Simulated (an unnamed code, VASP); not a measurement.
**Two plane-wave programs on LiMgBN2**

```xyz
5
Lattice="-1.8849 1.8849 4.4009 1.8849 -1.8849 4.4009 1.8849 1.8849 -4.4009" Properties=species:S:1:pos:R:3 pbc="T T T"
Li    1.8849    0.0000    2.2005
Mg    0.0000    1.8849    2.2005
B     0.0000    0.0000    4.4009
N     0.0000    0.0000    5.7320
N     0.0000    0.0000    3.0698
```

Alike in both runs: task single point; functional PBE; k mesh 8 × 8 × 8; no spin polarisation.

|  | VASP | unnamed code |
| --- | --- | --- |
| version | VASP 6.6.1 | unnamed code |
| potentials or method | VASP PAW PBE potentials, release 64 (Li_sv, Mg, B, N) | plane waves, PAW |
| plane-wave cutoff (eV) | 520 | 420 |
| occupations | gaussian, width 0.01 eV | fixed |
| valence electrons in the cell | 18 | 26 |

The unnamed code gave:

- gap on the k mesh at the Fermi level (eV): 2.70
- rms of the force components (eV/Å): 0.192

Q: Which values does VASP return?

A: gap on the k mesh at the Fermi level (eV): 2.70; rms of the force components (eV/Å): 0.190.

Atom by atom the forces differ by 0.003 eV/Å (rms over components). VASP's potentials hold 18 valence electrons a cell and the unnamed code's 26, so a difference there can come from the potentials and not from the codes.

Noted on VASP's run: the cutoff is under 1.25 times that of the potentials, so the pressure is a little rough.

How long it took:

- unnamed code: 2.9 s of wall time on 2 threads of an Arm Neoverse V2, started by `dft run input.yaml --threads 2 --pin off --max-ram 3686MiB --backend cpu --events-out ev --progress --plain --runs-dir out`.

Each time is that of a single run on a shared host, so it is rough. A run may also have computed things that aren't shown. The unnamed code was a development build. These times show the scale of the cost.
